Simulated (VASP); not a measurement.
# MoS2 (P6_3/mmc) in VASP: a series of runs

MoS2 is run at these levels: PBEsol; tasks: single point.

All numbers are computed with VASP 6.6.1; they aren't measurements. Logs are shortened: lines on timing, memory, paths and dates and some standing lists are left out, and cuts for length are marked.

## Step 1: The cell of the first run

Symmetry: P6_3/mmc, No. 194, hexagonal system. Conventional cell: a = 3.126 Å, b = 3.126 Å, c = 12.596 Å, α = 90.00°, β = 90.00°, γ = 120.00°. Mo (site symmetry -6m2) has 6 S at 2.39 Å and 6 Mo at 3.13 Å within 3.2 Å. S (site symmetry 3m) has 3 Mo at 2.39 Å and 7 S at 3.13 Å within 3.2 Å.

## Step 2: Single point, PBEsol (film at in-plane strain -0.005)

File INCAR:

```
SYSTEM = MoS2
ALGO = Normal ; EDIFF = 1E-6
ENCUT = 500 ; GGA = PS
GGA_COMPAT = .FALSE. ; ISIF = 2
ISMEAR = 0 ; LASPH = .TRUE.
LCHARG = .FALSE. ; LREAL = .FALSE.
LWAVE = .FALSE. ; NBANDS = 35
NELM = 120 ; PREC = Accurate
SIGMA = 0.01
```

File KPOINTS:

```
k-points
0
G
  6 6 2
  0 0 0
```

File POSCAR:

```
MoS2
1.0
    3.1257520384      0.0000000000      0.0000000000
   -1.5628760192      2.7069806712      0.0000000000
    0.0000000000      0.0000000000     12.5960076041
Mo S
2 4
Direct
    0.3333333333      0.6666666667      0.2500000000
    0.6666666667      0.3333333333      0.7500000000
    0.3333333333      0.6666666667      0.6257775175
    0.6666666667      0.3333333333      0.1257775175
    0.3333333333      0.6666666667      0.8742224825
    0.6666666667      0.3333333333      0.3742224825
```

Potentials or basis: VASP PAW PBE potentials, release 64 (Mo_sv, S).

The run is started by

```bash
$ cat potpaw_PBE.64/Mo_sv/POTCAR potpaw_PBE.64/S/POTCAR > POTCAR
$ mpirun -np 1 vasp_std > vasp.out
```

OUTCAR:

```text
SYSTEM = MoS2
   EDIFF = 1E-6
   ENCUT = 500
   GGA = PS
   ISIF = 2
   ISMEAR = 0
   LASPH = .TRUE.
   LREAL = .FALSE.
   NELM = 120
   PREC = Accurate

 ion  position               nearest neighbor table
   1  0.333  0.667  0.250-   4 2.39   6 2.39   4 2.39   6 2.39   4 2.39   6 2.39
   2  0.667  0.333  0.750-   3 2.39   5 2.39   3 2.39   5 2.39   3 2.39   5 2.39
   3  0.333  0.667  0.626-   2 2.39   2 2.39   2 2.39
   4  0.667  0.333  0.126-   1 2.39   1 2.39   1 2.39
   5  0.333  0.667  0.874-   2 2.39   2 2.39   2 2.39
   6  0.667  0.333  0.374-   1 2.39   1 2.39   1 2.39

  LATTYP: Found a hexagonal cell.
 ALAT       =     3.1257520384
 C/A-ratio  =     4.0297526641

  Lattice vectors:

 A1 = (   3.1257520384,   0.0000000000,   0.0000000000)
 A2 = (  -1.5628760192,   2.7069806712,   0.0000000000)
 A3 = (   0.0000000000,   0.0000000000,  12.5960076041)

Analysis of symmetry for initial positions (statically):
=====================================================================
 Subroutine PRICEL returns:
 Original cell was already a primitive cell.

 Routine SETGRP: Setting up the symmetry group for a
 hexagonal supercell.

 Subroutine GETGRP returns: Found 24 space group operations
 (whereof 12 operations were pure point group operations)
 out of a pool of 24 trial point group operations.

The static configuration has the point symmetry D_3d.
 The point group associated with its full space group is D_6h.

Analysis of symmetry for dynamics (positions and initial velocities):
=====================================================================
 Subroutine PRICEL returns:
 Original cell was already a primitive cell.

 Routine SETGRP: Setting up the symmetry group for a
 hexagonal supercell.

 Subroutine GETGRP returns: Found 24 space group operations
 (whereof 12 operations were pure point group operations)
 out of a pool of 24 trial point group operations.

The dynamic configuration has the point symmetry D_3d.
 The point group associated with its full space group is D_6h.

 Subroutine INISYM returns: Found 24 space group operations
 (whereof 12 operations are pure point group operations),
 and found     1 'primitive' translations

----------------------------------------------------------------------------------------

                                     Primitive cell

  volume of cell :     106.5792

  direct lattice vectors                    reciprocal lattice vectors
     3.125752038  0.000000000  0.000000000     0.319923010  0.184707636  0.000000000
    -1.562876019  2.706980671  0.000000000     0.000000000  0.369415272  0.000000000
     0.000000000  0.000000000 12.596007604     0.000000000  0.000000000  0.079390235

  length of vectors
     3.125752038  3.125752038 12.596007604     0.369415272  0.369415272  0.079390235

  position of ions in fractional coordinates (direct lattice)
     0.333333333  0.666666667  0.250000000
     0.666666667  0.333333333  0.750000000
     0.333333333  0.666666667  0.625777517
     0.666666667  0.333333333  0.125777517
     0.333333333  0.666666667  0.874222483
     0.666666667  0.333333333  0.374222483

  ion indices of the primitive-cell ions
   primitive index   ion index
                 1           1
                 2           2
                 3           3
                 4           4
                 5           5
                 6           6

----------------------------------------------------------------------------------------

 KPOINTS: k-points

Automatic generation of k-mesh.
 Grid dimensions read from file:
 generate k-points for:    6    6    2

 Generating k-lattice:

  Cartesian coordinates                     Fractional coordinates (reciprocal lattice)
     0.053320502  0.030784606  0.000000000     0.166666667 -0.000000000  0.000000000
     0.000000000  0.061569212  0.000000000     0.000000000  0.166666667  0.000000000
     0.000000000  0.000000000  0.039695117     0.000000000  0.000000000  0.500000000

  Length of vectors
     0.061569212  0.061569212  0.039695117

  Shift w.r.t. Gamma in fractional coordinates (k-lattice)
     0.000000000  0.000000000  0.000000000

 Subroutine IBZKPT returns following result:
 ===========================================

 Found     14 irreducible k-points:

 Following reciprocal coordinates:
            Coordinates               Weight
  0.000000  0.000000  0.000000      1.000000
  0.166667  0.000000  0.000000      6.000000
  0.333333  0.000000  0.000000      6.000000
  0.500000  0.000000  0.000000      3.000000
  0.166667  0.166667  0.000000      6.000000
  0.333333  0.166667  0.000000     12.000000
  0.333333  0.333333  0.000000      2.000000
  0.000000  0.000000  0.500000      1.000000
  0.166667  0.000000  0.500000      6.000000
  0.333333  0.000000  0.500000      6.000000
  0.500000  0.000000  0.500000      3.000000
  0.166667  0.166667  0.500000      6.000000
  0.333333  0.166667  0.500000     12.000000
  0.333333  0.333333  0.500000      2.000000
   k-points           NKPTS =     14   k-points in BZ     NKDIM =     14   number of bands    NBANDS=     35
   number of dos      NEDOS =    301   number of ions     NIONS =      6
   total plane-waves  NPLWV =  55296
   dimension x,y,z NGX =    24 NGY =   24 NGZ =   96
   dimension x,y,z NGXF=    48 NGYF=   48 NGZF=  192
   ions per type =               2   4
   NGX,Y,Z   is equivalent  to a cutoff of  12.76, 12.76, 12.67 a.u.
   NGXF,Y,Z  is equivalent  to a cutoff of  25.53, 25.53, 25.34 a.u.
 SYSTEM =  MoS2
   PREC   = accura    normal or accurate (medium, high low for compatibility)
   ISTART =      0    job   : 0-new  1-cont  2-samecut
   ICHARG =      2    charge: 1-file 2-atom 10-const
   ISPIN  =      1    spin polarized calculation?
   LNONCOLLINEAR =      F non collinear calculations
   LSORBIT =      F    spin-orbit coupling
   LASPH  =      T    aspherical Exc in radial PAW
   ENCUT  =  500.0 eV  36.75 Ry    6.06 a.u.   5.70  5.70 22.97*2*pi/ulx,y,z
   NELM   =    120;   NELMIN=  2; NELMDL= -5     # of ELM steps
   EDIFF  = 0.1E-05   stopping-criterion for ELM
   LREAL  =      F    real-space projection
   EDIFFG = 0.1E-04   stopping-criterion for IOM
   NSW    =      0    number of steps for IOM
   IBRION =     -1    ionic relax: 0-MD 1-quasi-New 2-CG
   NFREE  =      0    steps in history (QN), initial steepest desc. (CG)
   ISIF   =      2    stress and relaxation
   ISYM   =      2    0-nonsym 1-usesym 2-fastsym
   POTIM  = 0.5000    time-step for ionic-motion
   TEBEG  =    0.0;   TEEND  =   0.0 temperature during run
   PSTRESS=    0.0 pullay stress
   NELECT =      52.0000    total number of electrons
   NUPDOWN=      -1.0000    fix difference up-down
   EMIN   =  10.00;   EMAX   =-10.00  energy-range for DOS
   EFERMI =   0.00;   METHOD = LEGACY
   ISMEAR =     0;   SIGMA  =   0.01  broadening in eV -4-tet -1-fermi 0-gaus
   EFERMI_NEDOS =   21; number of points for ismear=-14 and -15
   IALGO  =     38    algorithm
   IMIX   =      4    mixing-type and parameters
     AMIX     =   0.40;   BMIX     =  1.00
     AMIX_MAG =   1.60;   BMIX_MAG =  1.00
  volume/ion in A,a.u.               =      17.76       119.87
  Fermi-wavevector in a.u.,A,eV,Ry     =   1.288799  2.435476 22.599305  1.661002
  Thomas-Fermi vector in A             =   2.420730
   LORBIT       =      0    0 simple, 1 ext, 2 COOP (PROOUT), +10 PAW based schemes
   GGA     = PS    functional components
   LHFCALC =     F    Hartree Fock is set to
   AEXX    =    0.0000 exact exchange contribution
   IVDW    =     0    specifies the selected vdW correction
   LEPSILON=     F    determine dielectric tensor
   LRPA    =     F    only Hartree local field effects (RPA)
 non-spin polarized calculation
 Gauss-broadening in eV      SIGMA  =   0.01
  energy-cutoff  :      500.00
  volume of cell :      106.58
 maximum number of plane-waves:      2728
 NGX is ok and might be reduce to    24

 number of electron      52.0000006 magnetization

 Free energy of the ion-electron system (eV)
  ---------------------------------------------------
  ext. energy  EPLUGINS =         0.00000000
  ---------------------------------------------------
  free energy    TOTEN  =       -46.89928530 eV

  energy without entropy =      -46.89928530  energy(sigma->0) =      -46.89928530

 E-fermi :   7.3889     XC(G=0): -10.9701

 val. band max:        7.3197822467   @ k =   0.0000   0.0000   0.0000
 cond. band min:       8.3338502635   @ k =   0.1667   0.1667   0.0000
 fundamental gap:      1.0140680168
 Fermi energy:         7.3889255572

 k-point     1 :       0.0000    0.0000    0.0000
  band No.  band energies     occupation
      1     -53.9008      2.00000
      2     -53.9008      2.00000
      3     -28.1258      2.00000
      4     -28.1257      2.00000
      5     -27.8385      2.00000
      6     -27.8385      2.00000
[... 27 lines left out ...]
     34      10.0292      0.00000
     35      13.1503      0.00000

 k-point     2 :       0.1667    0.0000    0.0000
  band No.  band energies     occupation
      1     -53.8888      2.00000
      2     -53.8888      2.00000
      3     -28.1027      2.00000
      4     -28.1026      2.00000
      5     -27.9546      2.00000
      6     -27.9546      2.00000
[... 27 lines left out ...]
     34      10.3845      0.00000
     35      14.6466      0.00000

 k-point     3 :       0.3333    0.0000    0.0000
  band No.  band energies     occupation
      1     -53.8646      2.00000
      2     -53.8646      2.00000
      3     -28.1808      2.00000
      4     -28.1808      2.00000
      5     -28.0561      2.00000
      6     -28.0561      2.00000
[... 27 lines left out ...]
     34      11.2004      0.00000
     35      14.2072      0.00000

 k-point     4 :       0.5000    0.0000    0.0000
  band No.  band energies     occupation
      1     -53.8525      2.00000
      2     -53.8524      2.00000
      3     -28.2911      2.00000
      4     -28.2911      2.00000
      5     -28.0327      2.00000
      6     -28.0327      2.00000
[... 27 lines left out ...]
     34      11.4457      0.00000
     35      12.8302      0.00000

 k-point     5 :       0.1667    0.1667    0.0000
  band No.  band energies     occupation
      1     -53.8707      2.00000
      2     -53.8707      2.00000
      3     -28.1036      2.00000
      4     -28.1036      2.00000
      5     -28.0678      2.00000
      6     -28.0678      2.00000
[... 258 lines left out ...]
 k-point    12 :       0.1667    0.1667    0.5000
  band No.  band energies     occupation
      1     -53.8707      2.00000
      2     -53.8707      2.00000
      3     -28.1036      2.00000
      4     -28.1036      2.00000
      5     -28.0678      2.00000
      6     -28.0678      2.00000
[... 27 lines left out ...]
     34      11.2064      0.00000
     35      15.4275      0.00000

 k-point    13 :       0.3333    0.1667    0.5000
  band No.  band energies     occupation
      1     -53.8525      2.00000
      2     -53.8525      2.00000
      3     -28.2347      2.00000
      4     -28.2347      2.00000
      5     -28.0328      2.00000
      6     -28.0328      2.00000
[... 27 lines left out ...]
     34      11.4146      0.00000
     35      14.0072      0.00000

 k-point    14 :       0.3333    0.3333    0.5000
  band No.  band energies     occupation
      1     -53.8464      2.00000
      2     -53.8464      2.00000
      3     -28.1793      2.00000
      4     -28.1793      2.00000
      5     -28.1282      2.00000
      6     -28.1282      2.00000
[... 27 lines left out ...]
     34      11.8866      0.00000
     35      14.1761      0.00000

------------------------ aborting loop because EDIFF is reached ----------------------------------------

  FORCE on cell =-STRESS in cart. coord.  units (eV):
  Direction    XX          YY          ZZ          XY          YZ          ZX
  --------------------------------------------------------------------------------------
  -------------------------------------------------------------------------------------
  Total        0.9178162      0.9178162     -0.0418091      0.0000000     -0.0000000      0.0000000
  in kB       13.7972869     13.7972869     -0.6285055      0.0000000     -0.0000000      0.0000000
  external PRESSURE =       8.9886894 kB  Pullay stress =       0.0000000 kB

 VOLUME and BASIS-vectors are now :
 -----------------------------------------------------------------------------
  energy-cutoff  :      500.00
  volume of cell :      106.58
      direct lattice vectors                 reciprocal lattice vectors
     3.125752038  0.000000000  0.000000000     0.319923010  0.184707636  0.000000000
    -1.562876019  2.706980671  0.000000000     0.000000000  0.369415272  0.000000000
     0.000000000  0.000000000 12.596007604     0.000000000  0.000000000  0.079390235

 POSITION                                       TOTAL-FORCE (eV/Angst)
 -----------------------------------------------------------------------------------
     -0.00000      1.80465      3.14900        -0.000000     -0.000000      0.000000
      1.56288      0.90233      9.44701         0.000000      0.000000      0.000000
     -0.00000      1.80465      7.88230        -0.000000      0.000000     -0.000178
      1.56288      0.90233      1.58429         0.000000      0.000000     -0.000178
     -0.00000      1.80465     11.01171        -0.000000      0.000000      0.000178
      1.56288      0.90233      4.71371         0.000000      0.000000      0.000178
 -----------------------------------------------------------------------------------
    total drift:                                0.000000     -0.000000      0.000000

  FREE ENERGIE OF THE ION-ELECTRON SYSTEM (eV)
  ---------------------------------------------------
  free  energy   TOTEN  =       -46.8992853050 eV

  energy  without entropy=      -46.8992853050  energy(sigma->0) =      -46.89928530
```

It took 42 s on 1 thread of Intel Xeon (Emerald Rapids), shared host; peak memory 0.23 GiB.

Results:

| Item | Value |
| --- | --- |
| Free energy | -46.8993 eV |
| Pressure | 0.9 GPa |
| Band gap on the k mesh | 1.01 eV (least direct gap 1.80 eV) |

Caveat: the cell differs from its parent crystal (film at in-plane strain -0.005); the PAW data sets were made with another functional, which shifts forces and pressure a little; this functional lacks dispersion, which binds layers or chains, so the pressure and a relaxed spacing across them are unreliable.

## Step 3: Single point, PBEsol

This run uses another cell than the first one, of 17.91 Å³/atom.

File INCAR:

```
ALGO = Normal
EDIFF = 1E-6
ENCUT = 500
GGA = PS
GGA_COMPAT = F
ISIF = 2
ISMEAR = 0
LASPH = T
LCHARG = F
LREAL = F
LWAVE = F
NBANDS = 35
NELM = 120
PREC = Accurate
SIGMA = 0.01
```

File KPOINTS:

```
k-points
0
Gamma
  6 6 2
```

File POSCAR:

```
MoS2
1.0
    3.1414593351      0.0000000000      0.0000000000
   -1.5707296676      2.7205835892      0.0000000000
    0.0000000000      0.0000000000     12.5714906949
Mo S
2 4
Direct
    0.3333333333      0.6666666667      0.2500000000
    0.6666666667      0.3333333333      0.7500000000
    0.3333333333      0.6666666667      0.6259912579
    0.6666666667      0.3333333333      0.1259912579
    0.3333333333      0.6666666667      0.8740087421
    0.6666666667      0.3333333333      0.3740087421
```

Potentials or basis: VASP PAW PBE potentials, release 64 (Mo_sv, S).

The run is started by

```bash
$ cat potpaw_PBE.64/Mo_sv/POTCAR potpaw_PBE.64/S/POTCAR > POTCAR
$ mpirun -np 1 vasp_std > vasp.out
```

Run time: 51 s. Hardware: 1 thread of Intel Xeon 8481C, shared host; peak memory 0.23 GiB.

It converged, with:

| Quantity | Value |
| --- | --- |
| Free energy | -46.9042 eV |
| Pressure | 0.0 GPa |
| Largest force | 0.006 eV/Å |
| Band gap on the k mesh | 0.99 eV (least direct gap 1.74 eV) |

Forces in eV/Å, atoms in the order of the input:
```
Mo   0.000  0.000  0.000
Mo   0.000  0.000  0.000
S    0.000  0.000 -0.006
S    0.000  0.000 -0.006
S    0.000  0.000  0.006
S    0.000  0.000  0.006
```

Levels at points of the mesh, in eV from the valence-band top:
```
           k point  band 22  band 23  band 24  band 25  band 26  band 27  band 28  band 29  band 30  band 31
(0.00, 0.00, 0.00)    -2.03    -2.03    -1.31    -1.13     0.00     2.29     2.29     2.31     2.31     2.51
(0.50, 0.00, 0.00)    -2.45    -1.56    -1.41    -1.32    -1.23     1.80     1.84     2.19     2.45     3.01
(0.00, 0.00, 0.50)    -2.05    -2.05    -2.05    -0.29    -0.29     2.29     2.29     2.29     2.29     2.57
(0.50, 0.00, 0.50)    -2.56    -1.48    -1.48    -1.27    -1.27     1.82     1.82     2.33     2.33     3.35
```

Caveat: the PAW data sets were made with another functional, which shifts forces and pressure a little; this functional lacks dispersion, which binds layers or chains, so the pressure and a relaxed spacing across them are unreliable. A k mesh can miss the band edges.
